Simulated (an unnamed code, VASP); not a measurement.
# Two plane-wave programs on Si3S2

INCAR

```
PREC = Accurate
ENCUT = 600
EDIFF = 1E-6
ISMEAR = 0
SIGMA = 0.1
LREAL = F
LASPH = T
NELM = 80
ALGO = Normal
ISIF = 3
LWAVE = F
LCHARG = F
GGA = PE
IBRION = 2
NSW = 90
EDIFFG = -0.04
```

The input KPOINTS:

```
regular mesh
0
Gamma
  6 6 6
```

The input POSCAR:

```
Si3S2
1.0
   -2.5225960500      2.5225960500      4.3429358000
    2.5225960500     -2.5225960500      4.3429358000
    2.5225960500      2.5225960500     -4.3429358000
Si S
3 2
Direct
    0.2461354300      0.2461354300      0.0000000000
    0.7538645700      0.7538645700      0.0000000000
    0.0000000000      0.0000000000      0.0000000000
    0.5000000000      0.0000000000      0.5000000000
    0.0000000000      0.5000000000      0.5000000000
```

Input for the unnamed code:

```yaml
crystal:
  lattice:
    - [-2.52259605, 2.52259605, 4.3429358]
    - [2.52259605, -2.52259605, 4.3429358]
    - [2.52259605, 2.52259605, -4.3429358]
  atoms:
    - { symbol: Si, position: [0.24613543, 0.24613543, 0.0] }
    - { symbol: Si, position: [0.75386457, 0.75386457, 0.0] }
    - { symbol: Si, position: [0.0, 0.0, 0.0] }
    - { symbol: S, position: [0.5, 0.0, 0.5] }
    - { symbol: S, position: [0.0, 0.5, 0.5] }
basis:
  ecutwfc: 420
kpoints:
  mp_grid: { grid: [6, 6, 6] }
hamiltonian:
  xc: pbe
scf:
  occupations: { method: gaussian, width: 0.1 }
  lower_state_search: "off"
output:
  forces: true
  stress: true
  eigenvalues: true
relax:
  adjacent_minimum: "off"
  f_tol: 0.04
  max_steps: 70
  cell: { stress_tol: 0.4 }
```

Alike in both runs: task relaxation of cell and atoms; functional PBE; k mesh 6 × 6 × 6; occupations gaussian, width 0.1 eV; no spin polarisation.

```csv
,VASP,unnamed code
version,VASP 6.6.1,unnamed code
potentials or method,"VASP PAW PBE potentials, release 64 (Si, S)","scalar-relativistic, plane waves, PAW"
plane-wave cutoff (eV),600,420
valence electrons in the cell,24,24
```

```tsv
	VASP	unnamed code	unnamed code less VASP
gap on the k mesh at the Fermi level, each at its own relaxed structure (eV)	none	none	-
relaxed volume (Å³/atom)	17.60	17.62	+0.018
relaxed length of the cell vector where the two differ most in proportion (Å)	5.059	5.060	+0.0002
```

A gap of «none» marks a metal or a gap that the smearing closes.

Noted on VASP's run: the volume moved by over 15 %.

Run times:

|  | unnamed code | VASP |
| --- | --- | --- |
| wall time | 81 s | not given |
| run on | 1 thread | 1 core |
| processor | AMD EPYC (Zen 3) | Intel Xeon Platinum 8259CL (Skylake/Cascade Lake) |
| launch command | `dft run input.yaml --threads 1 --pin off --max-ram 2560MiB --backend cpu --events-out ev --progress --plain --runs-dir out` | `mpirun -np 1 vasp_std > vasp.out` |

Each run was timed once on a host shared with other jobs, which can slow it. The unnamed code's time covers its whole relaxation, of 9 steps. The unnamed code was a development build.
